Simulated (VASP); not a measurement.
A run of VASP 6.6.1:

The input INCAR:

```
PREC = Accurate
ENCUT = 400
EDIFF = 1E-6
ISMEAR = 0
SIGMA = 0.05
LREAL = False
LASPH = True
NELM = 200
ALGO = Normal
ISIF = 2
LWAVE = False
LCHARG = False
LMAXMIX = 4
LDAU = True
LDAUTYPE = 2
LDAUL = 2 -1
LDAUU = 1 0
LDAUJ = 0 0
LDAUPRINT = 1
LDIPOL = True
IDIPOL = 3
DIPOL = 0.5 0.5 0.401
GGA = PE
IVDW = 12
NBANDS = 31
GGA_COMPAT = False
NELMDL = -8
```

File KPOINTS:

```
Automatic mesh
0
Gamma
  9 9 1
```

POSCAR

```
Te2Pt
1.0
    3.9737190961      0.0000000000      0.0000000000
   -1.9868595481      3.4413416847      0.0000000000
    0.0000000000      0.0000000000     23.1325104384
Pt Te
2 4
Direct
    0.0000000000      0.0000000000      0.2554036504
    0.1111111111     -0.1111111111      0.5470388898
    0.3333333333      0.6666666667      0.3162758853
    0.6666666667      0.3333333333      0.1945314155
    0.4444444444      0.5555555556      0.6079111247
    0.7777777778      0.2222222222      0.4861666549
```

Potentials or basis: VASP PAW PBE potentials, release 64 (Pt, Te).

Run with:

```bash
$ cat potpaw_PBE.64/Pt/POTCAR potpaw_PBE.64/Te/POTCAR > POTCAR
$ mpirun -np 1 vasp_std > vasp.out
```

Hardware: 1 thread of Oxide Virtual Turin-like Processor, with other jobs on the host.

**Question.** How long does it take, and how much memory?

**Answer.** Run time: 8.6 min on 1 thread of Oxide Virtual Turin-like Processor, on a shared host, peak memory 0.4 GiB. Counts: scf iterations 25, k points 25.
